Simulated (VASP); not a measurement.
Input of a VASP 6.6.1 run:

File INCAR:

```
SYSTEM = MnO2
PREC = Accurate
ENCUT = 600
EDIFF = 1E-6
ISMEAR = -1
SIGMA = 0.02
LREAL = .False.
LASPH = .True.
NELM = 120
ALGO = Normal
ISIF = 2
LWAVE = .False.
LCHARG = .False.
GGA = PE
NBANDS = 36
GGA_COMPAT = .False.
```

The input KPOINTS:

```
Automatic mesh
0
Gamma
  5 5 7
  0 0 0
```

The input POSCAR:

```
MnO2
1.0
    4.3983000000      0.0000000000      0.0000000000
    0.0000000000      4.3983000000      0.0000000000
    0.0000000000      0.0000000000      2.8730000000
Mn O
2 4
Direct
    0.0000000000      0.0000000000      0.0000000000
    0.5000000000      0.5000000000      0.5000000000
    0.3051500000      0.3051500000      0.0000000000
    0.1948500000      0.8051500000      0.5000000000
    0.6948500000      0.6948500000      0.0000000000
    0.8051500000      0.1948500000      0.5000000000
```

Potentials or basis: VASP PAW PBE potentials, release 64 (Mn_sv, O).

Launch:

```console
$ cat potpaw_PBE.64/Mn_sv/POTCAR potpaw_PBE.64/O/POTCAR > POTCAR
$ mpirun -np 1 vasp_std > vasp.out
```

(1) Estimate the largest force.

(2) Predict the pressure.

Answers

(1) 0.321 eV/Å.

(2) -8.1 GPa.

Caveat: the run has no spin polarisation.

Cost: the PBE single point behind this (6 atoms in its input) took 25 s of wall time on one MPI rank of Intel Xeon 6975P-C (Granite Rapids). The host was shared with other jobs, which can slow a run.
